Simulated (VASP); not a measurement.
MgF2, 12 atoms in the cell. It takes space group Pa-3 (No. 205, cubic). The conventional cell has a = 5.014 Å, b = 5.014 Å, c = 5.014 Å, α = 90.00°, β = 90.00°, γ = 90.00°. Within 2.7 Å of Mg (site symmetry -3) lie 6 F at 2.05 Å. F (site symmetry 3) has 3 Mg at 2.05 Å and 7 F at 2.66 to 2.78 Å within 2.8 Å. 

| Quantity | Value |
| --- | --- |
| Program | VASP 6.6.1 |
| Task | single point |
| Functional | PBE |
| Potentials or basis | VASP PAW PBE potentials, release 64 (Mg, F) |
| Cutoff | 600 eV |
| k mesh | 6 × 6 × 6 |
| Occupations | gaussian, width 0.02 eV |
| Spin | no spin polarisation |
| Dipole correction | no |
| Further INCAR settings | ALGO = Normal; EDIFF = 1e-06; NBANDS = 44 |

Potentials or basis: VASP PAW PBE potentials, release 64 (Mg, F).

Run with:

```bash
$ cat potpaw_PBE.64/Mg/POTCAR potpaw_PBE.64/F/POTCAR > POTCAR
$ mpirun -np 1 vasp_std > vasp.out
```

Hardware: 1 thread of Intel Xeon 8259CL (shared host).

**Question.** Estimate the wall time of this run.

**Answer.** Wall time 3.8 min on 1 thread of Intel Xeon 8259CL, with other jobs on the host, peak memory 0.31 GiB. Counts: scf iterations 12, k points 24.
